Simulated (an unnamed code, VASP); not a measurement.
# One calculation of TiH3Br, two programs

```
Ti H Br
1.0
     2.49699    1.44164    2.44398
    -2.49699    1.44164    2.44398
     0.00000   -2.88328    2.44398
Ti H Br
1 3 1
Cartesian
  0.0000 0.0000 0.0000
  1.2485 0.7208 1.2220
  -1.2485 0.7208 1.2220
  0.0000 -1.4416 1.2220
  0.0000 0.0000 3.6660
```

Change from the starting cell: species swapped into the NaNO3 type (R32, No. 155).

Alike in both runs: functional PBE; k mesh 12 × 12 × 12; occupations gaussian, width 0.1 eV; no spin polarisation.

The unnamed code relaxed the structure, and its values are those at the end. VASP's run is a single point on that final structure, the one shown.

|  | VASP | unnamed code |
| --- | --- | --- |
| version | VASP 6.6.1 | unnamed code |
| potentials or method | VASP PAW PBE potentials, release 64 (Ti_sv, H, Br), cutoff 520 eV | scalar-relativistic, plane waves, PAW |
| valence electrons in the cell | 22 | 22 |

|  | VASP | unnamed code | unnamed code less VASP |
| --- | --- | --- | --- |
| gap on the k mesh at the Fermi level (eV) | none | none | - |
| pressure (GPa) | 0.0 | 0.0 | +0.03 |

A gap of «none» marks a metal or a gap that the smearing closes. The functional is the same, so the differences come from potentials, cutoffs and numerics.

Time and hardware:

- unnamed code: 29 s of wall time on 1 thread of an Intel Xeon Platinum 8488C (Sapphire Rapids), started by `dft run input.yaml --threads 1 --pin off --max-ram 2560MiB --backend cpu --events-out ev --progress --plain --runs-dir out`.

Each time is that of a single run on a host shared with other jobs, which can slow it. The unnamed code's time covers its whole relaxation, of 3 steps. The unnamed code was a development build. These times show the scale of the cost.
